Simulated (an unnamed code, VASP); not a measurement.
Ge: VASP beside the unnamed code

```
Ge
1.0
     1.38261   -2.36833    0.00000
     1.38261    2.36833    0.00000
     0.00000    0.00000    2.64273
Ge
1
Direct
  0.50000 0.50000 0.00000
```

Change from the starting cell: strain -0.0600 x Voigt [0, 1, 0, 0, 0, 0], atoms carried along.

Alike in both runs: task single point; functional PBEsol; k mesh 24 × 24 × 22; occupations gaussian, width 0.15 eV; no spin polarisation.

|  | VASP | unnamed code |
| --- | --- | --- |
| version | VASP 6.6.1 | unnamed code |
| potentials or method | VASP PAW PBE potentials, release 64 (Ge_d) | scalar-relativistic, plane waves, PAW |
| plane-wave cutoff (eV) | 520 | 420 |
| valence electrons in the cell | 14 | 14 |

|  | VASP | unnamed code | unnamed code less VASP |
| --- | --- | --- | --- |
| gap on the k mesh at the Fermi level (eV) | none | none | - |
| pressure (GPa) | 5.9 | 5.5 | -0.41 |
| traceless stress, the component that is largest in VASP (GPa) | -4.89 | -4.83 | +0.057 |

VASP's potentials were made for PBE, not for PBEsol. A gap of «none» marks a metal or a gap that the smearing closes.

How long it took:

- unnamed code: 16 s of wall time on 1 thread of an Arm Neoverse V2, started by `dft run input.yaml --threads 1 --pin off --max-ram 2560MiB --backend cpu --events-out ev --progress --plain --runs-dir out`.

Each run was timed once on a shared host, so it is rough. A run may also have computed things that aren't shown. The unnamed code was a development build. These times show the scale of the cost.
